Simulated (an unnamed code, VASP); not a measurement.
# One calculation of Cd4InO, two programs

The input INCAR:

```
SYSTEM = Cd4InO
  ALGO = Normal
  EDIFF = 1E-6
  ENCUT = 520
  GGA = PE
  ISIF = 2
  ISMEAR = 0
  ISPIN = 2
  LASPH = .True.
  LCHARG = .True.
  LELF = .True.
  LORBIT = 11
  LREAL = .False.
  LVHAR = .True.
  LWAVE = .False.
  MAGMOM = 0 0 0 0 0 1
  NBANDS = 46
  NELM = 150
  PREC = Accurate
  SIGMA = 0.1
```

The input KPOINTS:

```
k-points
0
Gamma
  6 6 4
  0 0 0
```

The input POSCAR:

```
Cd4InO
1.0
    5.0395820316      0.0000000000      0.0000000000
   -2.5197910158      4.3644060638      0.0000000000
    0.0000000000      0.0000000000      5.9945102174
Cd In O
4 1 1
Direct
    0.3333333333      0.6666666667      0.7636746704
    0.3333333333      0.6666666667      0.2363253296
    0.6666666667      0.3333333333      0.7636746704
    0.6666666667      0.3333333333      0.2363253296
    0.0000000000      0.0000000000      0.5000000000
    0.0000000000      0.0000000000      0.0000000000
```

Input for the unnamed code:

```yaml
crystal:
  lattice:
    - [5.0395820316, 0.0, 0.0]
    - [-2.5197910158, 4.3644060638, 0.0]
    - [0.0, 0.0, 5.9945102174]
  atoms:
    - { symbol: Cd, position: [0.3333333333, 0.6666666667, 0.7636746704] }
    - { symbol: Cd, position: [0.3333333333, 0.6666666667, 0.2363253296] }
    - { symbol: Cd, position: [0.6666666667, 0.3333333333, 0.7636746704] }
    - { symbol: Cd, position: [0.6666666667, 0.3333333333, 0.2363253296] }
    - { symbol: In, position: [0.0, 0.0, 0.5] }
    - { symbol: O, position: [0.0, 0.0, 0.0], spin: 1.0 }
basis:
  ecutwfc: 420
kpoints:
  mp_grid: { grid: [6, 6, 4] }
hamiltonian:
  xc: pbe
scf:
  occupations: { method: gaussian, width: 0.1 }
  lower_state_search: "off"
output:
  forces: true
  stress: true
  eigenvalues: true
  populations: true
magnetization:
  spin_polarized: true
```

Change from the starting cell: species swapped into the TiCrB4 type (P6/mmm, No. 191).

Alike in both runs: task single point; functional PBE; k mesh 6 × 6 × 4; occupations gaussian, width 0.1 eV; collinear spin.

```csv
,VASP,unnamed code
version,VASP 6.6.1,unnamed code
potentials or method,"VASP PAW PBE potentials, release 64 (Cd, In_d, O)","scalar-relativistic, plane waves, PAW"
plane-wave cutoff (eV),520,420
valence electrons in the cell,67,99
```

```csv
,VASP,unnamed code,unnamed code less VASP
gap on the k mesh at the Fermi level (eV),none,none,-
pressure (GPa),0.2,0.0,-0.21
"traceless stress, the component that is largest in VASP (GPa)",-0.05,-0.06,-0.006
rms of the force components (eV/Å),0.013,0.010,-0.0031
net moment per atom (μB),0.00,0.02,+0.016
size of the moment on the site where the two differ most (μB),0.00,0.10,+0.105
```

Site moments also hang on the region over which each program counts them. Atom by atom the forces differ by 0.003 eV/Å (rms over components). A gap of «none» marks a metal or a gap that the smearing closes. VASP's potentials hold 67 valence electrons a cell and the unnamed code's 99, so a difference there can come from the potentials and not from the codes. The unnamed code's warnings: seeded moment not kept.

How long it took:

|  | unnamed code | VASP |
| --- | --- | --- |
| wall time | 54 s | not given |
| run on | 1 thread | 1 core |
| processor | Intel Xeon at 2.7 GHz | Intel Xeon 8259CL |
| launch command | `dft run input.yaml --threads 1 --pin off --max-ram 2560MiB --backend cpu --events-out ev --progress --plain --runs-dir out` | `mpirun -np 1 vasp_std > vasp.out` |

Each run was timed once on a shared host, so it is rough. A run may also have computed things that aren't shown. The unnamed code was a development build. These times show the scale of the cost.
